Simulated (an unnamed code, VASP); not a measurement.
**One calculation of KSrBr3, two programs**

The input INCAR:

```
ALGO = Normal
EDIFF = 1E-6
ENCUT = 500
GGA = CA
GGA_COMPAT = F
ISIF = 2
ISMEAR = 0
LASPH = T
LCHARG = F
LREAL = F
LWAVE = F
NBANDS = 28
NELM = 120
PREC = Accurate
SIGMA = 0.02
```

File KPOINTS:

```
k-points
0
Gamma
  4 4 4
```

File POSCAR:

```
KSrBr3
1.0
    5.7793000000      0.0000000000      0.0000000000
    0.0000000000      5.7793000000      0.0000000000
    0.0000000000      0.0000000000      5.7793000000
K Sr Br
1 1 3
Direct
    0.0000000000      0.0000000000      0.0000000000
    0.5000000000      0.5000000000      0.5000000000
    0.5000000000      0.5000000000      0.0000000000
    0.5000000000      0.0000000000      0.5000000000
    0.0000000000      0.5000000000      0.5000000000
```

Input for the unnamed code:

```yaml
crystal:
  lattice:
    - [5.7793, 0.0, 0.0]
    - [0.0, 5.7793, 0.0]
    - [0.0, 0.0, 5.7793]
  atoms:
    - { symbol: K, position: [0.0, 0.0, 0.0] }
    - { symbol: Sr, position: [0.5, 0.5, 0.5] }
    - { symbol: Br, position: [0.5, 0.5, 0.0] }
    - { symbol: Br, position: [0.5, 0.0, 0.5] }
    - { symbol: Br, position: [0.0, 0.5, 0.5] }
basis:
  ecutwfc: 420
kpoints:
  mp_grid: { grid: [4, 4, 4] }
hamiltonian:
  xc: lda
scf:
  occupations: { method: gaussian, width: 0.02 }
output:
  forces: true
  stress: true
  eigenvalues: true
```

Alike in both runs: task single point; functional LDA; k mesh 4 × 4 × 4; occupations gaussian, width 0.02 eV; no spin polarisation.

```csv
,VASP,unnamed code
version,VASP 6.6.1,unnamed code
potentials or method,"VASP PAW LDA potentials, release 64 (K_sv, Sr_sv, Br)","scalar-relativistic, plane waves, PAW"
plane-wave cutoff (eV),500,420
valence electrons in the cell,40,40
```

VASP gave:

```
gap on the k mesh at the Fermi level (eV) : 3.51
least direct gap on the mesh (eV)         : 3.74
pressure (GPa)                            : 0.0
```

**Question.** Estimate the unnamed code's values.

**Answer.** gap on the k mesh at the Fermi level (eV): 3.51; least direct gap on the mesh (eV): 3.74; pressure (GPa): -0.1.

LDA's correlation is that of Perdew and Zunger in VASP and of Perdew and Wang (1992) in the unnamed code.

Cost of the runs:

|  | unnamed code | VASP |
| --- | --- | --- |
| wall time | 6 s | not given |
| run on | 1 thread | 1 core |
| processor | not recorded | Intel Xeon (Emerald Rapids) |
| launch command | `dft run input.yaml --threads 1 --pin off --max-ram 1228MiB --backend cpu --events-out ev --progress --plain --runs-dir out` | `mpirun -np 1 vasp_std > vasp.out` |

Each run was timed once on a host shared with other jobs, which can slow it. A time includes anything else that the run computed. The unnamed code was a development build. These times show the scale of the cost.
